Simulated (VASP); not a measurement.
The system is SiO2.

```
Si O
1.0
     3.97355   -0.12725    0.18672
    -0.12725    4.26528   -0.31605
     0.11961   -0.20246    2.70680
Si O
2 4
Direct
  0.49840 0.50264 0.50228
  0.99854 0.99366 0.00283
  0.69692 0.69706 0.99688
  0.19292 0.80364 0.50261
  0.30635 0.30617 0.99637
  0.80687 0.19683 0.49903
```

| Item | Value |
| --- | --- |
| Program | VASP 6.6.1 |
| Task | relaxation of cell and atoms |
| Functional | LDA |
| Potentials or basis | VASP PAW LDA potentials, release 64 (Si, O) |
| Cutoff | 600 eV |
| k mesh | 6 × 6 × 8 |
| Occupations | gaussian, width 0.05 eV |
| Spin | no spin polarisation |

At the start: pressure 12.6 GPa; volume 7.58 Å³/atom.

Where does the relaxation end?

Over 23 steps the energy falls by 236.1 meV/atom and the volume is 7.67 Å³/atom (+1.2 %); space group P-1 (No. 2, to 0.1 Å) before, P4_2/mnm (No. 136, to 0.1 Å).

The path:
```csv
step,energy change (eV),largest force (eV/Å),pressure (GPa),volume (Å³)
1,0.0000,1.4663,12.59,45.49
2,-1.0233,2.2681,-17.92,48.93
3,-1.1756,1.8241,-13.92,48.01
4,-1.1612,1.9683,15.91,44.41
5,-1.3884,0.5891,-1.11,46.18
6,-1.3885,0.5778,-0.81,46.14
7,-1.4142,0.1460,0.82,45.93
8,-1.4146,0.1532,0.60,45.96
9,-1.4161,0.0698,-0.58,46.10
10,-1.4161,0.0500,-0.37,46.08
11,-1.4164,0.0276,0.15,46.01
12,-1.4164,0.0224,0.06,46.02
13,-1.4164,0.0142,0.01,46.03
14,-1.4164,0.0144,0.01,46.03
15,-1.4165,0.0103,-0.03,46.04
16,-1.4165,0.0190,-0.08,46.04
17,-1.4165,0.0144,-0.06,46.04
18,-1.4165,0.0129,0.01,46.03
19,-1.4165,0.0303,0.16,46.01
20,-1.4165,0.0157,0.05,46.03
21,-1.4165,0.0108,0.03,46.03
22,-1.4166,0.0106,0.00,46.03
23,-1.4166,0.0050,0.00,46.03
```

Final structure:
```
CELL_PARAMETERS angstrom
4.15474 -0.00292 0.00284
0.00307 4.15535 0.00124
-0.00180 -0.00094 2.66635
ATOMIC_POSITIONS crystal
Si 0.50000 0.49999 0.50011
Si 0.99999 0.99999 0.99989
O 0.69465 0.69454 0.00006
O 0.19465 0.80546 0.49995
O 0.30536 0.30547 0.00003
O 0.80535 0.19454 0.49994
```

The LDA cell relaxation behind this (6 atoms in its input) needed 28 min (wall time) on one MPI rank of virtual AMD Turin. Launch command: `mpirun -np 1 vasp_std > vasp.out`. The host was shared, so the time is rough.
